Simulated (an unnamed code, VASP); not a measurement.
## Re in VASP and in the unnamed code

File INCAR:

```
SYSTEM = Re
PREC     = Accurate       ! precision mode
ENCUT    = 600            ! plane-wave cutoff, eV
EDIFF    = 1E-6           ! SCF threshold, eV
ISMEAR   = -1             ! smearing method
SIGMA    = 0.1            ! smearing width, eV
LREAL    = .False.        ! projectors in reciprocal space
LASPH    = .True.         ! aspherical terms in the spheres
NELM     = 120            ! most SCF steps
ALGO     = Normal         ! electronic algorithm
ISIF     = 2              ! what is computed and relaxed
LWAVE    = .False.        ! write WAVECAR
LCHARG   = .True.         ! write CHGCAR
GGA      = CA             ! functional
LELF     = .True.         ! ELF
LVHAR    = .True.       
NBANDS   = 14             ! bands
GGA_COMPAT= .False.
```

Contents of KPOINTS:

```
regular mesh
0
Gamma
  19 19 10
  0 0 0
```

POSCAR

```
Re
1.0
    2.7391880258      0.0000000000      0.0000000000
   -1.3695940129      2.3722064161      0.0000000000
    0.0000000000      0.0000000000      4.4118668232
Re
2
Direct
    0.3333333333      0.6666666667      0.2500000000
    0.6666666667      0.3333333333      0.7500000000
```

Input for the unnamed code:

```yaml
crystal:
  lattice:
    - [2.7391880258, 0.0, 0.0]
    - [-1.3695940129, 2.3722064161, 0.0]
    - [0.0, 0.0, 4.4118668232]
  atoms:
    - { symbol: Re, position: [0.3333333333, 0.6666666667, 0.25] }
    - { symbol: Re, position: [0.6666666667, 0.3333333333, 0.75] }
hamiltonian:
  xc: lda
  pseudopotentials:
    kind: paw
    paw:
      Re: "pseudopotentials/Re.paw"
basis:
  ecutwfc: 420
  fft_grid_basis: typed
kpoints:
  mp_grid: { grid: [19, 19, 10], shift: [0, 0, 0] }
magnetization:
  spin_polarized: false
scf:
  occupations: { method: fermi_dirac, width: 0.1 }
  lower_state_search: "off"
output:
  stress: true
```

Alike in both runs: task single point; functional LDA; k mesh 19 × 19 × 10; occupations fermi-dirac, width 0.1 eV; no spin polarisation.

|  | VASP | unnamed code |
| --- | --- | --- |
| version | VASP 6.6.1 | unnamed code |
| potentials or method | VASP PAW LDA potentials, release 64 (Re), cutoff 600 eV | plane waves (420 eV) with PAW, scalar-relativistic |
| valence electrons in the cell | 14 | 30 |

|  | VASP | unnamed code | unnamed code less VASP |
| --- | --- | --- | --- |
| pressure (GPa) | 1.7 | 0.0 | -1.68 |
| traceless stress, the component that is largest in VASP (GPa) | 0.01 | 0.13 | +0.121 |

LDA's correlation is that of Perdew and Zunger in VASP and of Perdew and Wang (1992) in the unnamed code. VASP's potentials hold 14 valence electrons a cell and the unnamed code's 30, so a difference there can come from the potentials and not from the codes.

Neither program's run includes spin-orbit coupling.

Time and hardware:

- unnamed code: 1.6 s of wall time on 2 threads of an Intel Xeon 6975P-C (Granite Rapids), started by `dft run input.yaml --threads 2 --pin off --max-ram 5120MiB --backend cpu --events-out ev --progress --plain --runs-dir out`.

Each time is that of a single run on a host shared with other jobs, which can slow it. A run may also have computed things that aren't shown. The unnamed code was a development build. These times show the scale of the cost.
